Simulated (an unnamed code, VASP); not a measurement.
**Cd2SO in VASP and in the unnamed code**

```
O Cd S
1.0
     3.99583    0.00000    0.00000
     0.00000    3.99583    0.00000
     0.00000    0.00000    5.39175
O Cd S
1 2 1
Direct
  0.00000 0.00000 0.00000
  0.00000 0.50000 0.79685
  0.50000 0.00000 0.20315
  0.50000 0.50000 0.50000
```

Alike in both runs: task single point; functional r2SCAN; k mesh 6 × 6 × 4; occupations fermi-dirac, width 0.02 eV; no spin polarisation.

|  | VASP | unnamed code |
| --- | --- | --- |
| version | VASP 6.6.1 | unnamed code |
| potentials or method | VASP PAW PBE potentials, release 64 (O, Cd, S) | plane waves, PAW |
| plane-wave cutoff (eV) | 520 | 500 |
| valence electrons in the cell | 36 | 52 |

|  | VASP | unnamed code | unnamed code less VASP |
| --- | --- | --- | --- |
| pressure (GPa) | -3.6 | -4.1 | -0.52 |
| rms of the force components (eV/Å) | 0.034 | 0.018 | -0.0158 |

VASP's potentials were made for PBE, not for r2SCAN. VASP's potentials hold 36 valence electrons a cell and the unnamed code's 52, so a difference there can come from the potentials and not from the codes.

Cost of the runs:

- unnamed code: 8.6 s of wall time on 2 threads of an Arm Neoverse V1, started by `dft run input.yaml --threads 2 --pin off --max-ram 2764MiB --backend cpu --events-out ev --progress --plain --runs-dir out`.

Each time is that of a single run on a host shared with other jobs, which can slow it. A run may also have computed things that aren't shown. The unnamed code was a development build. These times show the scale of the cost.
